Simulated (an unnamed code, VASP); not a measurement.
One calculation of CsEu, two programs

```xyz
2
Lattice="4.4644 0.0000 0.0000 -2.2322 3.8663 0.0000 0.0000 0.0000 8.0086" Properties=species:S:1:pos:R:3 pbc="T T T"
Eu    2.2322    1.2888    0.0000
Cs    0.0000    0.0000    4.0043
```

Alike in both runs: task single point; functional PBE; k mesh 6 × 6 × 3; occupations fermi-dirac, width 0.05 eV; collinear spin; fixed moment 14 μB.

```csv
,VASP,unnamed code
version,VASP 6.6.1,unnamed code
potentials or method,"VASP PAW PBE potentials, release 64 (Eu, Cs_sv)",unnamed-code PAW
plane-wave cutoff (eV),520,420
valence electrons in the cell,26,26
```

```tsv
	VASP	unnamed code	unnamed code less VASP
pressure (GPa)	-3.4	-3.4	-0.01
traceless stress, the component that is largest in VASP (GPa)	-0.18	-0.16	+0.020
net moment per atom (μB)	7.00	7.00	0.000
size of the moment on the site where the two differ most (μB)	2.33	3.67	+1.334
```

Site moments also hang on the region over which each program counts them.

Neither program's run includes spin-orbit coupling.

Run times:

|  | VASP | unnamed code |
| --- | --- | --- |
| wall time | not given | 11 s |
| run on | 1 core | 2 threads |
| processor | virtual AMD Turin | Intel Xeon Platinum 8375C (Ice Lake) |
| launch command | `mpirun -np 1 vasp_std > vasp.out` | `dft run input.yaml --threads 2 --pin off --max-ram 5632MiB --backend cpu --events-out ev --progress --plain --runs-dir out` |

Each run was timed once on a shared host, so it is rough. A time includes anything else that the run computed. The unnamed code was a development build.
